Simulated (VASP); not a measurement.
# Hf8Si8O31 (a cell with a defect) in VASP: a series of runs

Hf8Si8O31 (a cell with a defect) is run at these levels: PBE; tasks: single point.

Everything below comes from runs of VASP 6.6.1. Logs are shortened: lines on timing, memory, paths and dates and some standing lists are left out, and cuts for length are marked.

## Step 1: The cell of the first run

The cell holds a defect, 47 atoms: a = 6.572 Å, b = 6.572 Å, c = 11.926 Å, α = 90.00°, β = 90.00°, γ = 90.00°.

## Step 2: Single point, PBE, collinear spin

The input, INCAR:

```
ALGO = Normal
EDIFF = 1E-6
ENCUT = 520
GGA = PE
ISIF = 2
ISMEAR = 0
ISPIN = 2
LASPH = T
LCHARG = F
LMAXMIX = 4
LORBIT = 11
LREAL = Auto
LUSENCCL = F
LWAVE = F
MAGMOM = 0.5 0 0 0 0.5 0 0 0 0 0 0 0 0.5 0 0 0 0 0 0 0 0 0 0 0.5 0 0 0 0 0 0 0 0 0 0 0.5 0 0 0 0 0 0 0 0 0 0 0 0
NBANDS = 182
NELM = 150
PREC = Accurate
SIGMA = 0.05
```

The input, KPOINTS:

```
k-points
0
Gamma
  2 2 1
```

The input, POSCAR:

```
Hf8Si8O31
1.0
    6.5725000000      0.0000000000      0.0000000000
    0.0000000000      6.5725000000      0.0000000000
    0.0000000000      0.0000000000     11.9264000000
Hf Si O
8 8 31
Direct
   -0.0001051782      0.4936644392      0.1281548500
    0.4999390458     -0.0014056252      0.3733774725
   -0.0000631554      0.5024016678      0.6257511797
    0.4999225563      0.0005526939      0.8743685192
   -0.0000683877      0.0069560700     -0.0006957881
   -0.0000470298     -0.0005824170      0.4947935675
    0.4999120635      0.4996501784      0.2506654198
    0.4999123786      0.5017142368      0.7506051197
    0.4999607160     -0.0003953107      0.1249240174
   -0.0000637799      0.4988408412      0.3752613088
    0.4999267245      0.0017432797      0.6238068079
   -0.0000841187      0.5099507673      0.8780198295
   -0.0000812829     -0.0360612610      0.2396148988
    0.4999147803      0.5014017676      0.0007492394
   -0.0000713748      0.0028867417      0.7487487970
    0.4999062583      0.4989974180      0.5004289379
    0.4998120432      0.3145221728      0.4093134626
   -0.0000846715      0.8175239640      0.6586549989
    0.4999766730      0.3152295687      0.9107626195
    0.6859702446     -0.0016928830      0.0348740586
    0.1841657901      0.5016531602      0.2838805444
    0.6857866066      0.0014674255      0.5336008389
    0.1852745413      0.5093419568      0.7875429822
   -0.0001481524      0.1767735262      0.1593022640
   -0.0000369913      0.1899347608      0.6602424400
    0.4998629909      0.6839766966      0.4099080582
    0.4999077203      0.6867077971      0.9104494363
    0.3138647237     -0.0016138350      0.0349142495
    0.3140694629      0.0013744739      0.5335959890
    0.8156287231      0.5017312087      0.2839312777
    0.8146098768      0.5093195535      0.7875112561
    0.5000890418      0.1859701401      0.2144188175
   -0.0000223468      0.6826339571      0.4660563470
    0.4998881302      0.1867128720      0.7151433435
   -0.0000971883      0.6901284018      0.9739196639
    0.1843267715     -0.0089204128      0.3366703873
    0.6860303571      0.5019681718      0.0910001064
    0.1848296554      0.0015128619      0.8400061290
    0.6852156411      0.4994536588      0.5910811528
   -0.0000586225      0.3133361610      0.4643374451
    0.4998743412      0.8131736516      0.2143506421
   -0.0000631833      0.3204945280      0.9660385294
    0.4999568570      0.8163360892      0.7147117427
    0.3138035554      0.5018401266      0.0909930401
    0.8155118107     -0.0092076506      0.3367029909
    0.3146441297      0.4995011858      0.5911220070
    0.8150363391      0.0015739254      0.8400002841
```

Potentials or basis: VASP PAW PBE potentials, release 64 (Hf_pv, Si, O).

On the command line:

```console
> cat potpaw_PBE.64/Hf_pv/POTCAR potpaw_PBE.64/Si/POTCAR potpaw_PBE.64/O/POTCAR > POTCAR
> mpirun -np 1 vasp_std > vasp.out
```

OUTCAR:

```text
EDIFF = 1E-6
   ENCUT = 520
   GGA = PE
   ISIF = 2
   ISMEAR = 0
   ISPIN = 2
   LASPH = T
   LORBIT = 11
   LREAL = Auto
   NELM = 150
   PREC = Accurate

 ion  position               nearest neighbor table
   1  1.000  0.494  0.128-  37 2.11  44 2.11  24 2.12  21 2.22  30 2.22  42 2.24  35 2.25  10 2.95
                            12 2.99  13 3.36   5 3.55   7 3.60   7 3.60   5 3.71
   2  0.500  0.999  0.373-  26 2.11  17 2.12  45 2.12  36 2.12  41 2.25  32 2.26  22 2.27  29 2.27
                             9 2.96  11 2.99   6 3.59   7 3.59   6 3.59   7 3.60
   3  1.000  0.502  0.626-  25 2.09  18 2.11  46 2.11  39 2.11  33 2.24  31 2.28  23 2.28  40 2.29
                            10 2.99  12 3.01   8 3.61   8 3.61   6 3.62   6 3.66
   4  0.500  0.001  0.874-  27 2.11  38 2.11  47 2.11  19 2.11  43 2.26  34 2.26  20 2.27  28 2.27
                             9 2.99  11 2.99   8 3.60   5 3.61   5 3.61   8 3.61
   5  1.000  0.007  0.999-  42 2.10  35 2.10  28 2.11  20 2.11  24 2.21  38 2.26  47 2.26  13 2.88
                            15 2.99   1 3.55   4 3.61   4 3.61   1 3.71
   6  1.000  0.999  0.495-  40 2.09  33 2.11  29 2.12  22 2.12  45 2.24  36 2.24  18 2.29  25 2.34
                            15 3.03  13 3.05   2 3.59   2 3.59   3 3.62   3 3.66
   7  0.500  0.500  0.251-  41 2.11  32 2.11  30 2.11  21 2.11  17 2.25  26 2.25  37 2.26  44 2.26
                            16 2.98  14 2.98   2 3.59   1 3.60   1 3.60   2 3.60
   8  0.500  0.502  0.751-  43 2.11  34 2.11  23 2.11  31 2.12  46 2.26  39 2.26  27 2.26  19 2.27
                            14 2.98  16 2.98   4 3.60   3 3.61   3 3.61   4 3.61
   9  0.500  1.000  0.125-  41 1.62  32 1.62  20 1.63  28 1.63   2 2.96   4 2.99
  10  1.000  0.499  0.375-  40 1.62  33 1.62  30 1.63  21 1.63   1 2.95   3 2.99
  11  0.500  0.002  0.624-  22 1.63  29 1.63  43 1.63  34 1.63   2 2.99   4 2.99
  12  1.000  0.510  0.878-  31 1.63  23 1.63  42 1.63  35 1.65   1 2.99   3 3.01
  13  1.000  0.964  0.240-  36 1.69  45 1.69  24 1.70   5 2.88   6 3.05   1 3.36
  14  0.500  0.501  0.001-  27 1.63  19 1.63  44 1.63  37 1.63   7 2.98   8 2.98
  15  1.000  0.003  0.749-  25 1.62  18 1.62  47 1.63  38 1.63   5 2.99   6 3.03
  16  0.500  0.499  0.500-  26 1.63  17 1.63  39 1.63  46 1.63   7 2.98   8 2.98
  17  0.500  0.315  0.409-  16 1.63   2 2.12   7 2.25
  18  1.000  0.818  0.659-  15 1.62   3 2.11   6 2.29
  19  0.500  0.315  0.911-  14 1.63   4 2.11   8 2.27
[... 26 lines left out ...]
  46  0.315  0.500  0.591-  16 1.63   3 2.11   8 2.26
  47  0.815  0.002  0.840-  15 1.63   4 2.11   5 2.26

  LATTYP: Found a simple tetragonal cell.
 ALAT       =     6.5725000000
 C/A-ratio  =     1.8145910993

  Lattice vectors:

 A1 = (   6.5725000000,   0.0000000000,   0.0000000000)
 A2 = (   0.0000000000,   6.5725000000,   0.0000000000)
 A3 = (   0.0000000000,   0.0000000000,  11.9264000000)

Analysis of symmetry for initial positions (statically):
=====================================================================
 Subroutine PRICEL returns:
 Original cell was already a primitive cell.

 Routine SETGRP: Setting up the symmetry group for a
 simple tetragonal supercell.

 Subroutine GETGRP returns: Found  1 space group operations
 (whereof  1 operations were pure point group operations)
 out of a pool of 16 trial point group operations.

The static configuration has the point symmetry C_1 .

Analysis of symmetry for dynamics (positions and initial velocities):
=====================================================================
 Subroutine PRICEL returns:
 Original cell was already a primitive cell.

 Routine SETGRP: Setting up the symmetry group for a
 simple tetragonal supercell.

 Subroutine GETGRP returns: Found  1 space group operations
 (whereof  1 operations were pure point group operations)
 out of a pool of 16 trial point group operations.

The dynamic configuration has the point symmetry C_1 .

Analysis of structural, dynamic, and magnetic symmetry:
=====================================================================
[... 50 lines left out ...]
  ---------------------------------------------------
  free energy    TOTEN  =      -423.87724061 eV

  energy without entropy =     -423.87724061  energy(sigma->0) =     -423.87724061

 E-fermi :   5.1444     XC(G=0): -11.0314

 val. band max:        4.9077860217   @ k =   0.5000   0.5000   0.0000
 cond. band min:       8.1203743014   @ k =   0.5000   0.0000   0.0000
 fundamental gap:      3.2125882797
 Fermi energy:         5.1443586804

 spin component 1

 k-point     1 :       0.0000    0.0000    0.0000
  band No.  band energies     occupation
      1     -26.2711      1.00000
      2     -26.2244      1.00000
      3     -26.2088      1.00000
      4     -26.1658      1.00000
      5     -26.1459      1.00000
      6     -26.1282      1.00000
[... 645 lines left out ...]
    160       9.4811      0.00000
    161       9.6907      0.00000
 Fermi energy:         5.1443586804

 spin component 2

 k-point     1 :       0.0000    0.0000    0.0000
  band No.  band energies     occupation
      1     -26.2711      1.00000
      2     -26.2244      1.00000
      3     -26.2088      1.00000
      4     -26.1658      1.00000
      5     -26.1459      1.00000
      6     -26.1282      1.00000
[... 645 lines left out ...]
    160       9.4811      0.00000
    161       9.6907      0.00000
 [bands above 161 left out]

------------------------ aborting loop because EDIFF is reached ----------------------------------------

  FORCE on cell =-STRESS in cart. coord.  units (eV):
  Direction    XX          YY          ZZ          XY          YZ          ZX
  --------------------------------------------------------------------------------------
  -------------------------------------------------------------------------------------
  Total       11.3205814     10.8062668     12.0808513     -0.0002562     -2.4158728     -0.0041895
  in kB       35.2053572     33.6059137     37.5696855     -0.0007967     -7.5130120     -0.0130289
  external PRESSURE =      35.4603188 kB  Pullay stress =       0.0000000 kB

 VOLUME and BASIS-vectors are now :
 -----------------------------------------------------------------------------
  energy-cutoff  :      520.00
  volume of cell :      515.19
      direct lattice vectors                 reciprocal lattice vectors
     6.572500000  0.000000000  0.000000000     0.152149106  0.000000000  0.000000000
     0.000000000  6.572500000  0.000000000     0.000000000  0.152149106  0.000000000
     0.000000000  0.000000000 11.926400000     0.000000000  0.000000000  0.083847599

 POSITION                                       TOTAL-FORCE (eV/Angst)
 -----------------------------------------------------------------------------------
      6.57181      3.24461      1.52843         0.001490     -0.151716     -0.062439
      3.28585      6.56326      4.45305        -0.001601     -0.005982      0.001184
      6.57208      3.30203      7.46296        -0.001350      0.002124      0.007045
      3.28574      0.00363     10.42807         0.001030     -0.007222     -0.009665
      6.57205      0.04572     11.91810        -0.000259      0.101955     -0.048092
      6.57219      6.56867      5.90111        -0.001925     -0.018486     -0.012315
[... 39 lines left out ...]
      2.06800      3.28297      7.04996        -0.135778      0.003869      0.134946
      5.35683      0.01034     10.01818        -0.135467     -0.001382      0.141348
 -----------------------------------------------------------------------------------
    total drift:                               -0.002233     -0.001901      0.009229

  FREE ENERGIE OF THE ION-ELECTRON SYSTEM (eV)
  ---------------------------------------------------
  free  energy   TOTEN  =      -423.8772406125 eV

  energy  without entropy=     -423.8772406125  energy(sigma->0) =     -423.87724061

 total charge

# of ion       s       p       d       tot
------------------------------------------
    1        0.283   6.549   1.365   8.197
    2        0.289   6.590   1.373   8.251
    3        0.290   6.595   1.370   8.255
    4        0.290   6.595   1.372   8.257
    5        0.292   6.592   1.402   8.286
    6        0.289   6.589   1.360   8.238
[... 39 lines left out ...]
   46        1.556   3.621   0.000   5.177
   47        1.556   3.619   0.000   5.176
--------------------------------------------------
tot         55.961 172.802  10.992 239.755

 magnetization (x)

# of ion       s       p       d       tot
------------------------------------------
    1        0.000   0.000   0.000   0.000
    2        0.000   0.000   0.000   0.000
    3        0.000  -0.000  -0.000  -0.000
    4        0.000   0.000   0.000   0.000
    5        0.000   0.000   0.000   0.000
    6        0.000  -0.000  -0.000  -0.000
[... 39 lines left out ...]
   46        0.000   0.000   0.000   0.000
   47       -0.000  -0.000   0.000  -0.000
--------------------------------------------------
tot          0.000  -0.000   0.000  -0.000
```

Wall time 2.6 min (1 × NVIDIA H100 80GB with 1 thread of Intel Xeon 8481C, shared host); peak memory 1.7 GiB.

What came out:

| Property | Result |
| --- | --- |
| Free energy | -423.8772 eV |
| Pressure | 3.5 GPa |
| Largest force | 0.204 eV/Å |
| Band gap on the k mesh | 3.21 eV |
| Net moment | 0.00 μB per cell |
| Valence electrons inside the program's atomic spheres | Hf 8.20, 8.25, 8.26, 8.29, 8.24, 8.27 (each value once); Si 1.69, 1.68, 1.67, 1.60 (each value once); O 5.18, 5.17, 5.13, 5.16, 5.14 (each value once) |

Forces in eV/Å, atoms in the order of the input:
```
Hf   0.001 -0.152 -0.062
Hf  -0.002 -0.006  0.001
Hf  -0.001  0.002  0.007
Hf   0.001 -0.007 -0.010
Hf   0.000  0.102 -0.048
Hf  -0.002 -0.018 -0.012
Hf   0.000  0.000 -0.004
Hf   0.002  0.008  0.005
Si  -0.003  0.008 -0.004
Si   0.000  0.022  0.000
Si  -0.001  0.002  0.014
Si   0.001  0.000  0.005
Si   0.000  0.007 -0.031
Si   0.001 -0.006 -0.017
Si   0.001 -0.003 -0.012
Si  -0.001  0.005  0.031
O    0.002 -0.135 -0.148
O   -0.001 -0.153 -0.133
O    0.000 -0.127 -0.135
O    0.145 -0.005 -0.123
O    0.129 -0.002 -0.145
O    0.132  0.001 -0.143
O    0.142 -0.009 -0.136
O   -0.001  0.089 -0.124
O    0.000  0.154 -0.133
O    0.000  0.122 -0.150
O    0.000  0.134 -0.140
O   -0.142 -0.004 -0.125
O   -0.131  0.003 -0.142
O   -0.129 -0.005 -0.148
O   -0.144 -0.008 -0.135
O   -0.002  0.137  0.135
O    0.000  0.143  0.127
O   -0.001  0.126  0.135
O    0.001  0.104  0.159
O    0.106 -0.005  0.130
O    0.136 -0.003  0.144
O    0.134  0.000  0.141
O    0.136  0.005  0.137
O    0.000 -0.146  0.121
O    0.001 -0.138  0.133
O   -0.001 -0.114  0.150
O    0.000 -0.131  0.138
O   -0.138 -0.002  0.146
O   -0.102  0.002  0.128
O   -0.136  0.004  0.135
O   -0.135 -0.001  0.141
```

Stress tensor (GPa, compression positive):
```
 3.52  0.00  0.00
 0.00  3.36 -0.75
 0.00 -0.75  3.76
```

Levels at points of the mesh, in eV from the valence-band top:
Spin up:
```
           k point  band 146  band 147  band 148  band 149  band 150  band 151  band 152  band 153
(0.00, 0.00, 0.00)     -1.90     -1.86     -1.70     -0.57      3.52      3.79      4.12      4.23
(0.50, 0.00, 0.00)     -1.97     -1.97     -1.88     -0.47      3.21      3.73      3.97      4.02
(0.00, 0.50, 0.00)     -1.96     -1.85     -1.77     -0.02      3.62      3.70      3.93      3.97
(0.50, 0.50, 0.00)     -2.23     -2.18     -2.04      0.00      3.42      3.47      3.66      3.69
```
Spin down:
```csv
k point,band 145,band 146,band 147,band 148,band 149,band 150,band 151,band 152,band 153,band 154
"(0.00, 0.00, 0.00)",-1.97,-1.90,-1.86,-1.70,-0.57,3.52,3.79,4.12,4.23,4.27
"(0.50, 0.00, 0.00)",-1.98,-1.97,-1.97,-1.88,-0.46,3.21,3.73,3.97,4.02,4.02
"(0.00, 0.50, 0.00)",-2.02,-1.96,-1.85,-1.77,-0.02,3.62,3.70,3.93,3.97,4.01
"(0.50, 0.50, 0.00)",-2.23,-2.23,-2.18,-2.04,0.00,3.42,3.47,3.66,3.69,3.71
```

Caveat: the k points lie up to 0.53 Å⁻¹ apart; spin-orbit coupling is left out, which moves the levels of the heavy elements.

## Step 3: Single point, PBE, collinear spin

The input, INCAR:

```
  PREC = Accurate
  ENCUT = 520
  EDIFF = 1E-6
  ISMEAR = 0
  SIGMA = 0.05
  LREAL = Auto
  LASPH = T
  NELM = 150
  ALGO = Normal
  ISIF = 2
  LWAVE = F
  LCHARG = F
  ISPIN = 2
  MAGMOM = 0.2 0 0 0 0.2 0 0 0 0 0 0 0 0.2 0 0 0 0 0 0 0 0 0 0 0.2 0 0 0 0 0 0 0 0 0 0 0.2 0 0 0 0 0 0 0 0 0 0 0 0
  LORBIT = 11
  LMAXMIX = 4
  GGA = PE
  NBANDS = 182
  LUSENCCL = F
```

The input, KPOINTS:

```
regular mesh
0
Gamma
  2 2 1
```

POSCAR is that of step 2.

Potentials or basis: VASP PAW PBE potentials, release 64 (Hf_pv, Si, O).

On the command line:

```console
> cat potpaw_PBE.64/Hf_pv/POTCAR potpaw_PBE.64/Si/POTCAR potpaw_PBE.64/O/POTCAR > POTCAR
> mpirun -np 1 vasp_std > vasp.out
```

It took 2.4 min on 1 × NVIDIA H100 80GB with 1 thread of Intel Xeon 8481C, shared host; peak memory 1.6 GiB.

Results (log left out):

| Item | Value |
| --- | --- |
| Free energy | -423.8772 eV |
| Pressure | 3.5 GPa |
| Largest force | 0.204 eV/Å |
| Band gap on the k mesh | 3.21 eV |
| Net moment | 0.00 μB per cell |
| Valence electrons inside the program's atomic spheres | Hf 8.20, 8.25, 8.26, 8.29, 8.24, 8.27 (each value once); Si 1.69, 1.68, 1.67, 1.60 (each value once); O 5.18, 5.17, 5.13, 5.16, 5.14 (each value once) |

Forces on the atoms (eV/Å):
```
Hf   0.001 -0.152 -0.063
Hf  -0.002 -0.006  0.001
Hf  -0.001  0.002  0.007
Hf   0.001 -0.007 -0.010
Hf   0.000  0.102 -0.048
Hf  -0.002 -0.018 -0.012
Hf   0.000  0.000 -0.004
Hf   0.002  0.008  0.005
Si  -0.003  0.008 -0.004
Si   0.000  0.022  0.000
Si  -0.001  0.002  0.014
Si   0.001  0.000  0.005
Si   0.000  0.007 -0.031
Si   0.001 -0.006 -0.018
Si   0.001 -0.003 -0.012
Si  -0.001  0.005  0.031
O    0.002 -0.135 -0.148
O   -0.001 -0.153 -0.133
O    0.000 -0.127 -0.135
O    0.145 -0.005 -0.124
O    0.129 -0.002 -0.145
O    0.132  0.001 -0.143
O    0.142 -0.009 -0.136
O   -0.001  0.089 -0.124
O    0.000  0.155 -0.134
O    0.000  0.123 -0.150
O    0.000  0.134 -0.140
O   -0.142 -0.004 -0.125
O   -0.131  0.003 -0.142
O   -0.129 -0.005 -0.148
O   -0.144 -0.008 -0.135
O   -0.002  0.138  0.136
O    0.000  0.144  0.127
O   -0.001  0.127  0.135
O    0.001  0.104  0.159
O    0.106 -0.005  0.130
O    0.136 -0.003  0.144
O    0.134  0.000  0.141
O    0.137  0.005  0.137
O    0.000 -0.146  0.121
O    0.001 -0.138  0.133
O   -0.001 -0.114  0.150
O    0.000 -0.131  0.138
O   -0.138 -0.002  0.146
O   -0.102  0.002  0.128
O   -0.136  0.004  0.135
O   -0.136 -0.001  0.141
```

Stress tensor (GPa, compression positive):
```
 3.52  0.00  0.00
 0.00  3.36 -0.75
 0.00 -0.75  3.76
```

Levels at points of the mesh, in eV from the valence-band top:
Spin up:
```
           k point  band 146  band 147  band 148  band 149  band 150  band 151  band 152  band 153
(0.00, 0.00, 0.00)     -1.90     -1.86     -1.70     -0.57      3.52      3.79      4.12      4.23
(0.50, 0.00, 0.00)     -1.97     -1.97     -1.88     -0.46      3.21      3.73      3.97      4.02
(0.00, 0.50, 0.00)     -1.96     -1.85     -1.77     -0.02      3.62      3.70      3.93      3.97
(0.50, 0.50, 0.00)     -2.23     -2.18     -2.04      0.00      3.42      3.47      3.66      3.69
```
Spin down:
| k point | band 147 | band 148 | band 149 | band 150 | band 151 | band 152 |
| --- | --- | --- | --- | --- | --- | --- |
| (0.00, 0.00, 0.00) | -1.86 | -1.70 | -0.57 | 3.52 | 3.79 | 4.12 |
| (0.50, 0.00, 0.00) | -1.97 | -1.88 | -0.46 | 3.21 | 3.73 | 3.97 |
| (0.00, 0.50, 0.00) | -1.85 | -1.77 | -0.02 | 3.62 | 3.70 | 3.93 |
| (0.50, 0.50, 0.00) | -2.18 | -2.04 | 0.00 | 3.42 | 3.47 | 3.66 |

Caveat: the k points lie up to 0.53 Å⁻¹ apart; spin-orbit coupling is left out, which moves the levels of the heavy elements.

(Continued in part 2 of 2.)
